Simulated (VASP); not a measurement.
# MgI2: single point with r2SCAN

MgI2:

```
CELL_PARAMETERS angstrom
4.19448 0.00000 0.00000
-2.09724 3.63253 0.00000
0.00000 0.00000 6.97054
ATOMIC_POSITIONS crystal
I 0.66667 0.33333 0.75000
I 0.33333 0.66667 0.25000
Mg 0.00000 0.00000 0.00000
```

```yaml
Program: VASP 6.6.1
Task: single point
Functional: r2SCAN
Potentials_or_basis: VASP PAW PBE potentials, release 64 (I, Mg)
Cutoff: 520 eV
k_mesh: 8 × 8 × 4
Occupations: fermi-dirac, width 0.05 eV
Spin: no spin polarisation
```

```
Pressure               : -1.1 GPa
Largest force          : 0.474 eV/Å
Band gap on the k mesh : 4.04 eV (least direct gap 4.26 eV)
```

Forces in eV/Å, atoms in the order of the input:
```
I    0.000  0.000  0.474
I    0.000  0.000 -0.474
Mg   0.000  0.000  0.000
```

Stress tensor (GPa, compression positive):
```
-0.89  0.00  0.00
 0.00 -0.89  0.00
 0.00  0.00 -1.62
```

Levels at points of the mesh, in eV from the valence-band top:
| k point | band 4 | band 5 | band 6 | band 7 | band 8 | band 9 | band 10 | band 11 | band 12 | band 13 |
| --- | --- | --- | --- | --- | --- | --- | --- | --- | --- | --- |
| (0.00, 0.00, 0.00) | -0.35 | -0.35 | -0.02 | 0.00 | 0.00 | 4.26 | 5.50 | 7.36 | 7.36 | 8.09 |
| (0.50, 0.00, 0.00) | -2.63 | -1.83 | -1.24 | -0.88 | -0.39 | 4.20 | 5.91 | 5.96 | 7.41 | 8.30 |
| (0.00, 0.00, 0.50) | -1.48 | -0.24 | -0.24 | -0.12 | -0.12 | 5.28 | 5.57 | 7.16 | 7.16 | 8.33 |
| (0.50, 0.00, 0.50) | -3.05 | -1.06 | -1.03 | -0.79 | -0.66 | 4.04 | 5.68 | 6.28 | 6.58 | 8.20 |

Wall time 4.2 min on 1 thread of Intel(R) Xeon(R) Platinum 8259CL CPU @ 2.50GHz (Skylake/Cascade Lake) (shared host), peak memory 0.26 GiB.

Caveat: the PAW data sets were made with another functional, which shifts forces and pressure a little; spin-orbit coupling is left out, which moves the levels of the heavy elements. A k mesh can miss the band edges.
